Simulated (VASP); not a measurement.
A run of VASP 6.6.1 is set up as follows.

File INCAR:

```
SYSTEM = CeSiPt3
ALGO = Normal ; EDIFF = 1E-6
ENCUT = 500 ; GGA = PE
GGA_COMPAT = .FALSE. ; ISIF = 2
ISMEAR = 0 ; LASPH = .TRUE.
LCHARG = .FALSE. ; LMAXMIX = 6
LREAL = .FALSE. ; LWAVE = .FALSE.
NBANDS = 31 ; NELM = 200
PREC = Accurate ; SIGMA = 0.05
```

KPOINTS

```
k-points
0
G
  8 8 6
  0 0 0
```

File POSCAR:

```
CeSiPt3
1.0
    4.0705687701      0.0000000000      0.0000000000
    0.0000000000      4.0705687701      0.0000000000
    0.0000000000      0.0000000000      5.5464975390
Ce Pt Si
1 3 1
Direct
    0.5000000000      0.5000000000      0.7302226148
    0.5000000000      0.0000000000      0.2372394862
    0.0000000000      0.5000000000      0.2372394862
    0.0000000000      0.0000000000      0.5891448207
    0.0000000000      0.0000000000      0.0065535822
```

Potentials or basis: VASP PAW PBE potentials, release 64 (Ce, Pt, Si).

Command:

```sh
$ cat potpaw_PBE.64/Ce/POTCAR potpaw_PBE.64/Pt/POTCAR potpaw_PBE.64/Si/POTCAR > POTCAR
$ mpirun -np 1 vasp_std > vasp.out
```

Task: Estimate the largest force.

Result: 0.013 eV/Å.

Task: Estimate the pressure.

Result: -0.3 GPa.

Task: Predict the band gap on the k mesh.

Result: Zero (bands 23 and 24 overlap by 0.51 eV).

Forces in eV/Å, atoms in the order of the input:
```
Ce   0.000  0.000 -0.004
Pt   0.000  0.000  0.013
Pt   0.000  0.000  0.013
Pt   0.000  0.000 -0.012
Si   0.000  0.000 -0.010
```

Caveat: spin-orbit coupling is left out, which moves the levels of the heavy elements; semilocal functionals describe open f shells poorly, which spoils levels, moments and volumes. Spin polarisation is off, so any magnetic state and its effect on volume and gap are missing.

Run time: the PBE single point behind this (5 atoms in its input) took 2.4 min (wall time) on one MPI rank of AMD EPYC 7R43 (Zen 3). The host was shared, so the time is rough.
